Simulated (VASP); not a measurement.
# Y (Fm-3m) in VASP: notebook

Runs on Y. Level: PBE. Tasks: electric field gradients.

Program: VASP 6.6.1. These are calculated values, not measurements. Logs are shortened: lines on timing, memory, paths and dates and some standing lists are left out, and cuts for length are marked.

**1. The cell of the first run**

It takes space group Fm-3m (No. 225, cubic). The conventional cell has a = 4.978 Å, b = 4.978 Å, c = 4.978 Å, α = 90.00°, β = 90.00°, γ = 90.00°. Within 4.6 Å of Y (site symmetry m-3m) lie 12 Y at 3.52 Å.

**2. Electric field gradients, PBE (volume scaled by 0.95)**

INCAR

```
ALGO = Normal
EDIFF = 1E-8
ENCUT = 520
GGA = PE
ISIF = 2
ISMEAR = -1
LASPH = T
LCHARG = F
LEFG = T
LREAL = F
LWAVE = F
NBANDS = 12
NELM = 60
PREC = Accurate
SIGMA = 0.03
```

KPOINTS

```
k-points
0
Gamma
  12 12 12
```

POSCAR

```
Y
1.0
    0.0000000000      2.4890004905      2.4890004905
    2.4890004905      0.0000000000      2.4890004905
    2.4890004905      2.4890004905      0.0000000000
Y
1
Direct
    0.0000000000      0.0000000000      0.0000000000
```

Potentials or basis: VASP PAW PBE potentials, release 64 (Y_sv).

Run with:

```console
$ cat potpaw_PBE.64/Y_sv/POTCAR > POTCAR
$ mpirun -np 1 vasp_std > vasp.out
```

OUTCAR:

```text
EDIFF = 1E-8
   ENCUT = 520
   GGA = PE
   ISIF = 2
   ISMEAR = -1
   LASPH = T
   LREAL = F
   NELM = 60
   PREC = Accurate

 ion  position               nearest neighbor table
   1  0.000  0.000  0.000-

  LATTYP: Found a face centered cubic cell.
 ALAT       =     4.9780009810

  Lattice vectors:

 A1 = (   0.0000000000,   2.4890004905,   2.4890004905)
 A2 = (   2.4890004905,   0.0000000000,   2.4890004905)
 A3 = (   2.4890004905,   2.4890004905,   0.0000000000)

Analysis of symmetry for initial positions (statically):
=====================================================================
 Subroutine PRICEL returns:
 Original cell was already a primitive cell.

 Routine SETGRP: Setting up the symmetry group for a
 face centered cubic supercell.

 Subroutine GETGRP returns: Found 48 space group operations
 (whereof 48 operations were pure point group operations)
 out of a pool of 48 trial point group operations.

The static configuration has the point symmetry O_h .

Analysis of symmetry for dynamics (positions and initial velocities):
=====================================================================
 Subroutine PRICEL returns:
 Original cell was already a primitive cell.

 Routine SETGRP: Setting up the symmetry group for a
 face centered cubic supercell.

 Subroutine GETGRP returns: Found 48 space group operations
 (whereof 48 operations were pure point group operations)
 out of a pool of 48 trial point group operations.

The dynamic configuration has the point symmetry O_h .

 Subroutine INISYM returns: Found 48 space group operations
 (whereof 48 operations are pure point group operations),
 and found     1 'primitive' translations

----------------------------------------------------------------------------------------

                                     Primitive cell

  volume of cell :      30.8393

  direct lattice vectors                    reciprocal lattice vectors
     0.000000000  2.489000491  2.489000491    -0.200883850  0.200883850  0.200883850
     2.489000491  0.000000000  2.489000491     0.200883850 -0.200883850  0.200883850
     2.489000491  2.489000491  0.000000000     0.200883850  0.200883850 -0.200883850

  length of vectors
[... 118 lines left out ...]
 number of electron      10.9999999 magnetization

 Free energy of the ion-electron system (eV)
  ---------------------------------------------------
  ext. energy  EPLUGINS =         0.00000000
  ---------------------------------------------------
  free energy    TOTEN  =        -6.39912190 eV

  energy without entropy =       -6.39387083  energy(sigma->0) =       -6.39649636

 E-fermi :   3.3461     XC(G=0):  -9.6695

 val. band max:        3.3019150504   @ k =  -0.3333   0.2500   0.0833
 cond. band min:       3.3473564770   @ k =  -0.3333   0.2500   0.0000
 fundamental gap:      0.0454414265
 Fermi energy:         3.3460813869

 k-point     1 :       0.0000    0.0000    0.0000
  band No.  band energies     occupation
      1     -39.1854      2.00000
      2     -18.8405      2.00000
      3     -18.8405      2.00000
      4     -18.8405      2.00000
      5      -1.4713      2.00000
      6       5.2100      0.00000
      7       5.2100      0.00000
      8       5.2100      0.00000
      9       7.3520      0.00000
     10       7.3520      0.00000
     11      12.4869      0.00000
     12      15.9259      0.00000
[... 331 lines left out ...]
 k-point    24 :      -0.4167    0.1667    0.0000
  band No.  band energies     occupation
      1     -39.0950      2.00000
      2     -19.4541      2.00000
      3     -19.0530      2.00000
      4     -18.9529      2.00000
      5       1.9300      2.00000
      6       3.5332      0.00391
      7       4.5100      0.00000
      8       5.5688      0.00000
      9       8.4787      0.00000
     10       9.5408      0.00000
     11      11.2651      0.00000
     12      13.8418      0.00000

 [... further k-points ...]
[... 5 lines left out ...]
  --------------------------------------------------------------------------------------
  -------------------------------------------------------------------------------------
  Total        0.3896899      0.3896899      0.3896899     -0.0000000      0.0000000      0.0000000
  in kB       20.2453245     20.2453245     20.2453245     -0.0000000      0.0000000      0.0000000
  external PRESSURE =      20.2453245 kB  Pullay stress =       0.0000000 kB

 VOLUME and BASIS-vectors are now :
 -----------------------------------------------------------------------------
  energy-cutoff  :      520.00
  volume of cell :       30.84
      direct lattice vectors                 reciprocal lattice vectors
     0.000000000  2.489000491  2.489000491    -0.200883850  0.200883850  0.200883850
     2.489000491  0.000000000  2.489000491     0.200883850 -0.200883850  0.200883850
     2.489000491  2.489000491  0.000000000     0.200883850  0.200883850 -0.200883850

 POSITION                                       TOTAL-FORCE (eV/Angst)
 -----------------------------------------------------------------------------------
      0.00000      0.00000      0.00000         0.000000      0.000000     -0.000000
 -----------------------------------------------------------------------------------
    total drift:                                0.000000     -0.000000     -0.000000

  FREE ENERGIE OF THE ION-ELECTRON SYSTEM (eV)
  ---------------------------------------------------
  free  energy   TOTEN  =        -6.3991219014 eV

  energy  without entropy=       -6.3938708273  energy(sigma->0) =       -6.39649636

 Electric field gradients (V/A^2)
---------------------------------------------------------------------
 ion       V_xx      V_yy      V_zz      V_xy      V_xz      V_yz
---------------------------------------------------------------------
   1       0.000     0.000     0.000     0.000     0.000     0.000
---------------------------------------------------------------------

 Electric field gradients after diagonalization (V/A^2)
 (convention: |V_zz| > |V_xx| > |V_yy|)
----------------------------------------------------------------------
 ion       V_xx      V_yy      V_zz     asymmetry (V_yy - V_xx)/ V_zz
----------------------------------------------------------------------
   1      -0.000    -0.000     0.000       0.000
----------------------------------------------------------------------

           NMR quadrupolar parameters

 Cq : quadrupolar parameter    Cq=e*Q*V_zz/h
 eta: asymmetry parameters     (V_yy - V_xx)/ V_zz
 Q  : nuclear electric quadrupole moment in mb (millibarn)
----------------------------------------------------------------------
 ion       Cq(MHz)       eta       Q (mb)
----------------------------------------------------------------------
   1       0.000       0.000       1.000
----------------------------------------------------------------------
```

OSZICAR:

```text
N       E                     dE             d eps       ncg     rms          rms(c)
DAV:   1     0.260060569377E+02    0.26006E+02   -0.57006E+03  1736   0.840E+02
DAV:   2    -0.525558773307E+01   -0.31262E+02   -0.30387E+02  2104   0.169E+02
DAV:   3    -0.652933396102E+01   -0.12737E+01   -0.12556E+01  2408   0.225E+01
DAV:   4    -0.656237986753E+01   -0.33046E-01   -0.33035E-01  1912   0.350E+00
DAV:   5    -0.656300540157E+01   -0.62553E-03   -0.62549E-03  2216   0.385E-01    0.226E+01
DAV:   6    -0.642168622346E+01    0.14132E+00   -0.18394E-01  1836   0.288E+00    0.139E+01
DAV:   7    -0.640301098395E+01    0.18675E-01   -0.27410E-01  2048   0.353E+00    0.127E+00
DAV:   8    -0.639927402320E+01    0.37370E-02   -0.35297E-02  2020   0.145E+00    0.261E-01
DAV:   9    -0.639914645726E+01    0.12757E-03   -0.68884E-04  2068   0.212E-01    0.818E-02
DAV:  10    -0.639912106386E+01    0.25393E-04   -0.13373E-04  1960   0.100E-01    0.303E-02
DAV:  11    -0.639912341480E+01   -0.23509E-05   -0.15107E-05  1972   0.304E-02    0.219E-02
DAV:  12    -0.639912208673E+01    0.13281E-05   -0.18969E-06  1956   0.116E-02    0.561E-03
DAV:  13    -0.639912190850E+01    0.17823E-06   -0.19146E-07  2132   0.323E-03    0.423E-04
DAV:  14    -0.639912190143E+01    0.70777E-08   -0.78314E-09  1532   0.606E-04
   1 F= -.63991219E+01 E0= -.63964964E+01  d E =-.525107E-02
```

It took 26 s on 1 thread of Intel Xeon Platinum 8259CL at 2.50GHz (Skylake/Cascade Lake), shared host; peak memory 0.19 GiB.

Results:

| Item | Value |
| --- | --- |
| Free energy | -6.3991 eV |
| Pressure | 2.0 GPa |

Levels at points of the mesh, in eV from the Fermi level:
```
           k point  band 1  band 2  band 3  band 4  band 5  band 6  band 7  band 8  band 9  band 10
(0.00, 0.00, 0.00)  -42.53  -22.19  -22.19  -22.19   -4.82    1.86    1.86    1.86    4.01     4.01
(0.50, 0.00, 0.00)  -42.45  -22.86  -22.27  -22.27   -2.02    0.80    1.68    1.68    5.56     5.56
(0.50, 0.50, 0.00)  -42.42  -22.82  -22.43  -22.43   -1.85   -0.95    2.34    5.58    6.01     6.01
```

Caveat: the cell differs from its parent crystal (volume scaled by 0.95); without QUAD_EFG the Cq values of the log hold for a quadrupole moment of 1 mb, not for the nuclei.

**3. Electric field gradients, PBE (volume scaled by 0.95)**

INCAR

```
SYSTEM = Y
  PREC = Accurate
  ENCUT = 520
  EDIFF = 1E-8
  ISMEAR = -1
  SIGMA = 0.03
  LREAL = .False.
  LASPH = .True.
  NELM = 80
  ALGO = Normal
  ISIF = 2
  LWAVE = .False.
  LCHARG = .False.
  GGA = PE
  LEFG = .True.
  NBANDS = 12
```

KPOINTS

```
regular mesh
0
Gamma
  12 12 12
  0 0 0
```

POSCAR is that of step 2.

Potentials or basis: VASP PAW PBE potentials, release 64 (Y_sv).

Run with:

```console
$ cat potpaw_PBE.64/Y_sv/POTCAR > POTCAR
$ mpirun -np 1 vasp_std > vasp.out
```

OUTCAR:

```text
SYSTEM = Y
   PREC = Accurate
   ENCUT = 520
   EDIFF = 1E-8
   ISMEAR = -1
   LREAL = .False.
   LASPH = .True.
   NELM = 80
   ISIF = 2
   GGA = PE

 ion  position               nearest neighbor table
   1  0.000  0.000  0.000-

  LATTYP: Found a face centered cubic cell.
 ALAT       =     4.9780009810

  Lattice vectors:

 A1 = (   0.0000000000,   2.4890004905,   2.4890004905)
[... 567 lines left out ...]
    total drift:                                0.000000     -0.000000     -0.000000

  FREE ENERGIE OF THE ION-ELECTRON SYSTEM (eV)
  ---------------------------------------------------
  free  energy   TOTEN  =        -6.3991219014 eV

  energy  without entropy=       -6.3938708273  energy(sigma->0) =       -6.39649636

 Electric field gradients (V/A^2)
---------------------------------------------------------------------
 ion       V_xx      V_yy      V_zz      V_xy      V_xz      V_yz
---------------------------------------------------------------------
   1       0.000     0.000     0.000     0.000     0.000     0.000
---------------------------------------------------------------------

 Electric field gradients after diagonalization (V/A^2)
 (convention: |V_zz| > |V_xx| > |V_yy|)
----------------------------------------------------------------------
 ion       V_xx      V_yy      V_zz     asymmetry (V_yy - V_xx)/ V_zz
----------------------------------------------------------------------
   1      -0.000    -0.000     0.000       0.000
----------------------------------------------------------------------

           NMR quadrupolar parameters

 Cq : quadrupolar parameter    Cq=e*Q*V_zz/h
 eta: asymmetry parameters     (V_yy - V_xx)/ V_zz
 Q  : nuclear electric quadrupole moment in mb (millibarn)
----------------------------------------------------------------------
 ion       Cq(MHz)       eta       Q (mb)
----------------------------------------------------------------------
   1       0.000       0.000       1.000
----------------------------------------------------------------------
```

stdout:

```text
POSCAR found type information on POSCAR Y
 POSCAR found :  1 types and       1 ions
 scaLAPACK will be used
 LDA part: xc-table for (Slater+PW92), standard interpolation
 POSCAR, INCAR and KPOINTS ok, starting setup
 FFT: planning ... GRIDC
 FFT: planning ... GRID_SOFT
 FFT: planning ... GRID
 WAVECAR not read
 entering main loop
ion   1
```

It took 26 s on 1 thread of Intel Xeon Platinum 8259CL at 2.50GHz (Skylake/Cascade Lake), shared host; peak memory 0.18 GiB.

What came out:

```yaml
Free_energy: -6.3991 eV
Pressure: 2.0 GPa
```

Caveat: the cell differs from its parent crystal (volume scaled by 0.95); without QUAD_EFG the Cq values of the log hold for a quadrupole moment of 1 mb, not for the nuclei.

**4. Electric field gradients, PBE**

This run uses another cell than the first one, of 32.46 Å³/atom, 1.053 times its volume.

INCAR

```
SYSTEM = Y
ALGO = Normal ; EDIFF = 1E-8
ENCUT = 520 ; GGA = PE
ISIF = 2 ; ISMEAR = -1
LASPH = .TRUE. ; LCHARG = .FALSE.
LEFG = .TRUE. ; LREAL = .FALSE.
LWAVE = .FALSE. ; NBANDS = 12
NELM = 100 ; PREC = Accurate
SIGMA = 0.03
```

KPOINTS

```
k-points
0
G
  12 12 12
  0 0 0
```

POSCAR

```
Y
1.0
    0.0000000000      2.5319227269      2.5319227269
    2.5319227269      0.0000000000      2.5319227269
    2.5319227269      2.5319227269      0.0000000000
Y
1
Direct
    0.0000000000      0.0000000000      0.0000000000
```

Potentials or basis: VASP PAW PBE potentials, release 64 (Y_sv).

Run with:

```console
$ cat potpaw_PBE.64/Y_sv/POTCAR > POTCAR
$ mpirun -np 1 vasp_std > vasp.out
```

OUTCAR:

```text
SYSTEM = Y
   EDIFF = 1E-8
   ENCUT = 520
   GGA = PE
   ISIF = 2
   ISMEAR = -1
   LASPH = .TRUE.
   LREAL = .FALSE.
   NELM = 100
   PREC = Accurate

 ion  position               nearest neighbor table
   1  0.000  0.000  0.000-

  LATTYP: Found a face centered cubic cell.
 ALAT       =     5.0638454538

  Lattice vectors:

 A1 = (   0.0000000000,   2.5319227269,   2.5319227269)
 A2 = (   2.5319227269,   0.0000000000,   2.5319227269)
 A3 = (   2.5319227269,   2.5319227269,   0.0000000000)

Analysis of symmetry for initial positions (statically):
=====================================================================
 Subroutine PRICEL returns:
 Original cell was already a primitive cell.

 Routine SETGRP: Setting up the symmetry group for a
 face centered cubic supercell.
[... 540 lines left out ...]
  in kB       -1.4155108     -1.4155108     -1.4155108      0.0000000     -0.0000000     -0.0000000
  external PRESSURE =      -1.4155108 kB  Pullay stress =       0.0000000 kB

 VOLUME and BASIS-vectors are now :
 -----------------------------------------------------------------------------
  energy-cutoff  :      520.00
  volume of cell :       32.46
      direct lattice vectors                 reciprocal lattice vectors
     0.000000000  2.531922727  2.531922727    -0.197478381  0.197478381  0.197478381
     2.531922727  0.000000000  2.531922727     0.197478381 -0.197478381  0.197478381
     2.531922727  2.531922727  0.000000000     0.197478381  0.197478381 -0.197478381

 POSITION                                       TOTAL-FORCE (eV/Angst)
 -----------------------------------------------------------------------------------
      0.00000      0.00000      0.00000         0.000000      0.000000      0.000000
 -----------------------------------------------------------------------------------
    total drift:                               -0.000000     -0.000000     -0.000000

  FREE ENERGIE OF THE ION-ELECTRON SYSTEM (eV)
  ---------------------------------------------------
  free  energy   TOTEN  =        -6.4083546727 eV

  energy  without entropy=       -6.4032047572  energy(sigma->0) =       -6.40577971

 Electric field gradients (V/A^2)
---------------------------------------------------------------------
 ion       V_xx      V_yy      V_zz      V_xy      V_xz      V_yz
---------------------------------------------------------------------
   1      -0.000    -0.000     0.000    -0.000    -0.000    -0.000
---------------------------------------------------------------------

 Electric field gradients after diagonalization (V/A^2)
 (convention: |V_zz| > |V_xx| > |V_yy|)
----------------------------------------------------------------------
 ion       V_xx      V_yy      V_zz     asymmetry (V_yy - V_xx)/ V_zz
----------------------------------------------------------------------
   1       0.000     0.000    -0.000       0.000
----------------------------------------------------------------------

           NMR quadrupolar parameters

 Cq : quadrupolar parameter    Cq=e*Q*V_zz/h
 eta: asymmetry parameters     (V_yy - V_xx)/ V_zz
 Q  : nuclear electric quadrupole moment in mb (millibarn)
----------------------------------------------------------------------
 ion       Cq(MHz)       eta       Q (mb)
----------------------------------------------------------------------
   1      -0.000       0.000       1.000
----------------------------------------------------------------------
```

stdout:

```text
POSCAR found type information on POSCAR Y
 POSCAR found :  1 types and       1 ions
 scaLAPACK will be used
 LDA part: xc-table for (Slater+PW92), standard interpolation
 POSCAR, INCAR and KPOINTS ok, starting setup
 FFT: planning ... GRIDC
 FFT: planning ... GRID_SOFT
 FFT: planning ... GRID
 WAVECAR not read
 entering main loop
ion   1
```

It took 29 s on 1 thread of Intel Xeon Platinum 8259CL at 2.50GHz (Skylake/Cascade Lake), shared host; peak memory 0.19 GiB.

What came out:

* Free energy: -6.4084 eV
* Pressure: -0.1 GPa

Caveat: without QUAD_EFG the Cq values of the log hold for a quadrupole moment of 1 mb, not for the nuclei.

(Part 1 of 2 ends here.)
